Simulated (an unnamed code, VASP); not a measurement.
## Hg in VASP and in the unnamed code

```xyz
1
Lattice="2.9264 0.0000 0.0000 0.0000 2.9264 0.0000 0.0000 0.0000 2.9264" Properties=species:S:1:pos:R:3 pbc="T T T"
Hg    0.0000    0.0000    0.0000
```

Alike in both runs: task single point; functional r2SCAN; k mesh 12 × 12 × 12; occupations fermi-dirac, width 0.1 eV; no spin polarisation.

```csv
,VASP,unnamed code
version,VASP 6.6.1,unnamed code
potentials or method,"VASP PAW PBE potentials, release 64 (Hg)","plane waves (500 eV) with PAW, scalar-relativistic"
plane-wave cutoff (eV),520,500
valence electrons in the cell,12,20
```

The unnamed code gave:

* pressure (GPa): 3.4

Question: Which values does VASP return?

Answer: Pressure (GPa): 4.0.

VASP's potentials were made for PBE, not for r2SCAN. The functional is the same, so the differences come from potentials, cutoffs and numerics. VASP's potentials hold 12 valence electrons a cell and the unnamed code's 20, so a difference there can come from the potentials and not from the codes.

Spin-orbit coupling is off throughout.

Cost of the runs:

- unnamed code: 7.9 s of wall time on 1 thread of an Intel Xeon Platinum 8259CL (Skylake/Cascade Lake), started by `dft run input.yaml --threads 1 --pin off --max-ram 3584MiB --backend cpu --events-out ev --progress --plain --runs-dir out`.

Each run was timed once on a host shared with other jobs, which can slow it. A time includes anything else that the run computed. The unnamed code was a development build.
